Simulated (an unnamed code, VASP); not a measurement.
Two plane-wave programs on TiInP

Contents of INCAR:

```
SYSTEM = TiInP
PREC = Accurate
ENCUT = 520
EDIFF = 1E-7
ISMEAR = 0
SIGMA = 0.1
LREAL = .FALSE.
LASPH = .TRUE.
NELM = 150
ALGO = Fast
ISIF = 2
LWAVE = .FALSE.
LCHARG = .FALSE.
ISPIN = 2
MAGMOM = 1 0 0
LORBIT = 11
LMAXMIX = 4
GGA = PE
NBANDS = 26
```

Contents of KPOINTS:

```
Automatic mesh
0
G
  6 6 4
  0 0 0
```

POSCAR

```
TiInP
1.0
    4.1300668400      0.0000000000      0.0000000000
   -2.0650334200      3.5767428100      0.0000000000
    0.0000000000      0.0000000000      5.0104600900
Ti In P
1 1 1
Direct
    0.6666666700      0.3333333300      0.5000000000
    0.0000000000      0.0000000000      0.0000000000
    0.3333333300      0.6666666700      0.5000000000
```

Input for the unnamed code:

```yaml
crystal:
  lattice:
    - [4.13006684, 0.0, 0.0]
    - [-2.06503342, 3.57674281, 0.0]
    - [0.0, 0.0, 5.01046009]
  atoms:
    - { symbol: Ti, position: [0.66666667, 0.33333333, 0.5], spin: 1.0 }
    - { symbol: In, position: [0.0, 0.0, 0.0] }
    - { symbol: P, position: [0.33333333, 0.66666667, 0.5] }
basis:
  ecutwfc: 420
kpoints:
  mp_grid: { grid: [6, 6, 4] }
hamiltonian:
  xc: pbe
scf:
  occupations: { method: gaussian, width: 0.1 }
  lower_state_search: "off"
output:
  forces: true
  stress: true
  eigenvalues: true
  populations: true
magnetization:
  spin_polarized: true
```

Change from the starting cell: species swapped into the BaAlSi type (P-6m2, No. 187).

Alike in both runs: task single point; functional PBE; k mesh 6 × 6 × 4; occupations gaussian, width 0.1 eV; collinear spin.

|  | VASP | unnamed code |
| --- | --- | --- |
| version | VASP 6.6.1 | unnamed code |
| potentials or method | VASP PAW PBE potentials, release 64 (Ti_sv, In_d, P) | scalar-relativistic, plane waves, PAW |
| plane-wave cutoff (eV) | 520 | 420 |
| valence electrons in the cell | 30 | 30 |

```tsv
	VASP	unnamed code	unnamed code less VASP
gap on the k mesh at the Fermi level (eV)	none	none	-
pressure (GPa)	-3.9	-3.9	+0.01
traceless stress, the component that is largest in VASP (GPa)	-3.41	-3.39	+0.026
net moment per atom (μB)	0.00	0.00	0.000
```

A gap of «none» marks a metal or a gap that the smearing closes. The unnamed code's warnings: seeded moment not kept.

Time and hardware:

- unnamed code: 13 s of wall time on 1 thread of an Arm Neoverse V2, started by `dft run input.yaml --threads 1 --pin off --max-ram 2048MiB --backend cpu --events-out ev --progress --plain --runs-dir out`.

Each time is that of a single run on a shared host, so it is rough. A run may also have computed things that aren't shown. The unnamed code was a development build.
